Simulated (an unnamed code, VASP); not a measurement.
# GaN: VASP beside the unnamed code

```
CELL_PARAMETERS angstrom
3.18693 0.00000 0.00000
0.00000 4.50700 0.00000
0.00000 0.00000 29.34119
ATOMIC_POSITIONS crystal
Ga 0.00000 0.00000 0.25561
Ga 0.50000 0.50000 0.30992
Ga 0.00000 0.00000 0.36423
Ga 0.50000 0.50000 0.41854
Ga 0.00000 0.00000 0.47285
Ga 0.50000 0.50000 0.52715
Ga 0.00000 0.00000 0.58146
Ga 0.50000 0.50000 0.63577
Ga 0.00000 0.00000 0.69008
Ga 0.50000 0.50000 0.74439
N 0.00000 0.25000 0.30992
N 0.50000 0.75000 0.25561
N 0.00000 0.25000 0.41854
N 0.50000 0.75000 0.36423
N 0.00000 0.25000 0.52715
N 0.50000 0.75000 0.47285
N 0.00000 0.25000 0.63577
N 0.50000 0.75000 0.58146
N 0.00000 0.25000 0.74439
N 0.50000 0.75000 0.69008
```

Alike in both runs: task single point; functional PBE; k mesh 9 × 7 × 1; occupations gaussian, width 0.05 eV; no spin polarisation.

|  | VASP | unnamed code |
| --- | --- | --- |
| version | VASP 6.6.1 | unnamed code |
| potentials or method | VASP PAW PBE potentials, release 64 (Ga_d, N) | scalar-relativistic, plane waves, PAW |
| plane-wave cutoff (eV) | 520 | 420 |
| valence electrons in the cell | 180 | 180 |

```tsv
	VASP	unnamed code	unnamed code less VASP
gap on the k mesh at the Fermi level (eV)	0.91	0.92	+0.009
rms of the force components (eV/Å)	0.609	0.608	-0.0006
```

Run times:

|  | VASP | unnamed code |
| --- | --- | --- |
| wall time | not given | 9.1 s |
| run on | 1 core | 8 threads |
| processor | virtual AMD Turin | Intel Xeon 6975P-C (Granite Rapids) |
| launch command | `mpirun -np 1 vasp_std > vasp.out` | `dft run input.yaml --threads 8 --pin off --max-ram 26624MiB --backend cpu --events-out ev --progress --plain --runs-dir out` |

Each time is that of a single run on a host shared with other jobs, which can slow it. A run may also have computed things that aren't shown. The unnamed code was a development build. These times show the scale of the cost.
